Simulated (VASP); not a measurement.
# PtS2: single point with PBE+D4

The system is PtS2.

```
Pt S
1.0
     3.58499    0.00000    0.00000
    -1.79250    3.10469    0.00000
     0.00000    0.00000    4.58894
Pt S
1 2
Direct
  0.00000 0.00000 0.00000
  0.33333 0.66667 0.26187
  0.66667 0.33333 0.73813
```

```
Program             : VASP 6.6.1
Task                : single point
Functional          : PBE
Dispersion          : D4
Potentials or basis : VASP PAW PBE potentials, release 64 (Pt, S)
Cutoff              : 500 eV
k mesh              : 8 × 8 × 6
Occupations         : gaussian, width 0.05 eV
Spin                : no spin polarisation
```

The pressure is 0.3 GPa. The largest force is 0.027 eV/Å and the band gap on the k mesh is 0.02 eV (least direct gap 0.92 eV). The dispersion energy per atom is -0.472 eV.

Forces on the atoms (eV/Å):
```
Pt   0.000  0.000  0.000
S    0.000  0.000 -0.027
S    0.000  0.000  0.027
```

Stress tensor (GPa, compression positive):
```
0.19 0.00 0.00
0.00 0.19 0.00
0.00 0.00 0.66
```

Levels at points of the mesh, in eV from the valence-band top:
```tsv
k point	band 7	band 8	band 9	band 10	band 11	band 12	band 13	band 14	band 15	band 16
(0.00, 0.00, 0.00)	-4.37	-2.61	-1.74	-1.74	0.00	0.94	0.94	3.37	4.91	7.23
(0.50, 0.00, 0.00)	-4.29	-4.26	-3.73	-3.65	-3.11	0.59	2.23	5.19	6.25	7.06
(0.00, 0.00, 0.50)	-4.44	-3.43	-2.34	-2.34	-1.67	2.16	2.16	5.22	6.63	6.63
(0.50, 0.00, 0.50)	-3.77	-3.76	-3.38	-3.30	-1.62	0.55	1.51	4.74	5.07	7.64
```

Run time: 21 s on 1 thread of Intel Xeon 8481C, on a shared host, peak memory 0.2 GiB.

Caveat: spin-orbit coupling is left out, which moves the levels of the heavy elements. A k mesh can miss the band edges.
